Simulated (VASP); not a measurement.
Wanted: the native input for a VASP 6.6.1 run.

```
Task                   : single point
Functional             : LDA
Potentials or basis    : VASP PAW LDA potentials, release 64 (In_d, Ag)
Cutoff                 : 500 eV
k mesh                 : 14 × 14 × 14
Occupations            : gaussian, width 0.15 eV
Spin                   : no spin polarisation
Dipole correction      : no
Further INCAR settings : ALGO = Normal; EDIFF = 1e-06; NBANDS = 19
```

The structure of InAg lies in POSCAR:

```
InAg
1.0
    3.4647886600      0.0000000000      0.0000000000
    0.0000000000      3.4647886600      0.0000000000
    0.0000000000      0.0000000000      3.4647886600
In Ag
1 1
Direct
    0.5000000000      0.4422764216      0.4711382108
    0.0000000000      0.0000000000      0.0000000000
```

This cell differs from its parent crystal: atom 1 (In) moved by (-0.200, -0.100) A along y and z.

These files were run (other wordings do the same):

INCAR

```
SYSTEM = InAg
ALGO = Normal ; EDIFF = 1E-6
ENCUT = 500 ; GGA = CA
GGA_COMPAT = .FALSE. ; ISIF = 2
ISMEAR = 0 ; LASPH = .TRUE.
LCHARG = .TRUE. ; LELF = .TRUE.
LREAL = .FALSE. ; LVHAR = .TRUE.
LWAVE = .FALSE. ; NBANDS = 19
NELM = 120 ; PREC = Accurate
SIGMA = 0.15
```

KPOINTS

```
k-points
0
G
  14 14 14
  0 0 0
```

Potentials or basis: VASP PAW LDA potentials, release 64 (In_d, Ag).

Launch:

```bash
$ cat potpaw_LDA.64/In_d/POTCAR potpaw_LDA.64/Ag/POTCAR > POTCAR
$ mpirun -np 1 vasp_std > vasp.out
```

It gave:

The pressure is -4.2 GPa. The largest force is 0.372 eV/Å. The band gap on the k mesh is zero (band 12 reaches 11.40 eV, above the bottom of band 13 at 7.09 eV).

Caveat: the cell differs from its parent crystal (atom 1 (In) moved by (-0.200, -0.100) A along y and z); spin-orbit coupling is left out, which moves the levels of the heavy elements.

Wall time 7.1 min on 1 thread of Intel Xeon 6975P-C, on a shared host, peak memory 0.65 GiB.
